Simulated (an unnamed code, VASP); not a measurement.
**One calculation of Mg16O17, two programs**

```xyz
33
Lattice="-4.2544 4.2544 4.2544 4.2544 -4.2544 4.2544 4.2544 4.2544 -4.2544" Properties=species:S:1:pos:R:3 pbc="T T T"
Mg    0.0315    0.0300   -0.0332
Mg    4.2859    2.1535   -2.1627
Mg    4.2859    0.0303   -0.0327
Mg    4.2861   -2.0941    2.0980
Mg    2.1551    4.2844   -2.1629
Mg    2.1654    2.1639   -0.1654
Mg    2.1531   -0.1039    2.1004
Mg    2.1622   -2.1006    4.2219
Mg    0.0317    4.2843   -0.0326
Mg   -0.1023    2.1515    2.1005
Mg    0.0321    0.0306    4.2212
Mg    4.4196    2.1641    2.0879
Mg   -2.0926    4.2846    2.0980
Mg   -2.0991    2.1609    4.2219
Mg    2.1657    4.4181    2.0881
Mg    2.1529    2.1513    4.3552
O     2.1595    2.1580   -2.1597
O     2.1585    0.0412   -0.0219
O     2.1592   -2.0971    2.0943
O     6.4134    0.0190   -0.0437
O     0.0427    2.1571   -0.0219
O    -0.0347   -0.0363    2.0828
O     4.3527    2.1453   -0.0993
O     4.2752    0.0414    2.0945
O    -2.0956    2.1576    2.0943
O     2.1468    4.3512   -0.0993
O     1.7447    1.7430    2.5078
O     2.1715   -0.0365    4.2884
O     0.0206    6.4118   -0.0437
O     0.0429    4.2737    2.0946
O    -0.0352    2.1699    4.2884
O     0.0985    0.0969    6.3602
O     2.5719    2.5704    1.6824
```

Alike in both runs: functional PBE; k mesh 1 × 1 × 1; occupations fermi-dirac, width 0.01 eV; no spin polarisation.

The unnamed code relaxed the structure, and its values are those at the end. VASP's run is a single point on that final structure, the one shown.

|  | VASP | unnamed code |
| --- | --- | --- |
| version | VASP 6.6.1 | unnamed code |
| potentials or method | VASP PAW PBE potentials, release 64 (Mg, O) | plane-wave PAW DFT |
| plane-wave cutoff (eV) | 520 | 420 |
| valence electrons in the cell | 134 | 262 |

```tsv
	VASP	unnamed code	unnamed code less VASP
rms of the force components (eV/Å)	0.037	0.004	-0.0333
```

VASP's potentials hold 134 valence electrons a cell and the unnamed code's 262, so a difference there can come from the potentials and not from the codes.

The k mesh is coarse, so the values compare programs but aren't converged.

Run times:

- unnamed code: 6.7 s of wall time on 1 NVIDIA H100 GPU, with 2 threads of an AMD EPYC 7R13 (Zen 3).

Each run was timed once on a shared host, so it is rough. The unnamed code's time covers its whole relaxation, of 11 steps. The unnamed code was a development build. These times show the scale of the cost.
